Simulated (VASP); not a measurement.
Runs of VASP 6.6.1 on GaP. The structure is that of space group F-43m (No. 216), or close to it. The cells are those of the table. 

```csv
cell,smearing,gap on the mesh (eV),pressure (GPa)
"a = 3.919 Å, angles 60.0°, 2 atoms",gaussian 0.01 eV,1.42,-1.5
"a = 3.893 Å, angles 60.0°, 2 atoms",gaussian 0.02 eV,1.58,(a)
"a = 3.867 Å, angles 60.0°, 2 atoms",gaussian 0.01 eV,1.64,(b)
"a = 3.970 Å, angles 60.0°, 2 atoms",gaussian 0.02 eV,1.11,-4.0
```

Alike in all rows: task single point; level PBE; potentials or basis VASP PAW PBE potentials, release 64 (Ga_d, P); no spin polarisation; k mesh 8 × 8 × 8.

Task: Estimate the missing entries.

Result: (a) -0.1; (b) 1.5.

Caveats: the cell stands under tension (at least some runs).

A k mesh can miss the band edges, and the runs leave out spin-orbit coupling on Ga.

Timing: 4 timed runs behind this (PBE single point; inputs of 2 atoms) needed 14 to 24 s of wall time each, on one MPI rank of Intel Xeon (Emerald Rapids) or Intel Xeon 8481C. The hosts were shared with other jobs, which can slow a run.
